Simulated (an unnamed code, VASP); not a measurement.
**BN in VASP and in the unnamed code**

```
CELL_PARAMETERS angstrom
2.56259 0.00000 0.00000
0.00000 3.62405 0.00000
0.00000 0.00000 24.25035
ATOMIC_POSITIONS crystal
B 0.00000 0.00000 0.28866
B 0.50000 0.50000 0.34149
B 0.00000 0.00000 0.39433
B 0.50000 0.50000 0.44716
B 0.00000 0.00000 0.50000
B 0.50000 0.50000 0.55284
B 0.00000 0.00000 0.60567
B 0.50000 0.50000 0.65851
B 0.00000 0.00000 0.71134
N 0.50000 0.25000 0.28866
N 0.00000 0.75000 0.34149
N 0.50000 0.25000 0.39433
N 0.00000 0.75000 0.44716
N 0.50000 0.25000 0.50000
N 0.00000 0.75000 0.55284
N 0.50000 0.25000 0.60567
N 0.00000 0.75000 0.65851
N 0.50000 0.25000 0.71134
```

Alike in both runs: task single point; functional PBE; k mesh 10 × 8 × 1; occupations gaussian, width 0.03 eV; no spin polarisation.

|  | VASP | unnamed code |
| --- | --- | --- |
| version | VASP 6.6.1 | unnamed code |
| potentials or method | VASP PAW PBE potentials, release 64 (B, N) | scalar-relativistic, plane waves, PAW |
| plane-wave cutoff (eV) | 520 | 420 |
| valence electrons in the cell | 72 | 72 |

```csv
,VASP,unnamed code,unnamed code less VASP
gap on the k mesh at the Fermi level (eV),2.13,2.13,+0.002
least direct gap on the mesh (eV),2.32,2.32,+0.001
rms of the force components (eV/Å),1.500,1.505,+0.0048
```

The unnamed code's warnings: xc potential rough in thin density.

Run times:

|  | VASP | unnamed code |
| --- | --- | --- |
| wall time | not given | 21 s |
| run on | 1 core | 4 threads |
| processor | virtual AMD Turin | Arm Neoverse V1 |
| launch command | `mpirun -np 1 vasp_std > vasp.out` | `dft run input.yaml --threads 4 --pin off --max-ram 12288MiB --backend cpu --events-out ev --progress --plain --runs-dir out` |

Each run was timed once on a shared host, so it is rough. A run may also have computed things that aren't shown. The unnamed code was a development build. These times show the scale of the cost.
